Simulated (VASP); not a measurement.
Input of a VASP 6.6.1 run:

The input INCAR:

```
ALGO = Normal
EDIFF = 1E-6
ENCUT = 600
GGA = PE
GGA_COMPAT = False
ISIF = 2
ISMEAR = -1
LASPH = True
LCHARG = False
LREAL = False
LWAVE = False
NBANDS = 14
NELM = 120
PREC = Accurate
SIGMA = 0.1
```

The input KPOINTS:

```
k-points
0
Gamma
  8 8 8
```

Contents of POSCAR:

```
HfN
1.0
    0.0000000000      2.2650000000      2.2650000000
    2.2650000000      0.0000000000      2.2650000000
    2.2650000000      2.2650000000      0.0000000000
Hf N
1 1
Direct
    0.0000000000      0.0000000000      0.0000000000
    0.5000000000      0.5000000000      0.5000000000
```

Potentials or basis: VASP PAW PBE potentials, release 64 (Hf_pv, N).

Run with:

```sh
$ cat potpaw_PBE.64/Hf_pv/POTCAR potpaw_PBE.64/N/POTCAR > POTCAR
$ mpirun -np 1 vasp_std > vasp.out
```

Question: What does it give for the pressure?

Answer: 1.0 GPa.

Question: Predict the band gap on the k mesh.

Answer: Zero (an odd number of electrons rules out a gap without spin polarisation).

Caveat: spin-orbit coupling is left out, which moves the levels of the heavy elements; an odd number of electrons without spin polarisation forces a metal; a magnetic or distorted state may lie lower.

Timing: the PBE single point behind this (2 atoms in its input) took 26 s on one MPI rank of Intel Xeon 8481C. The host was shared, so the time is rough.
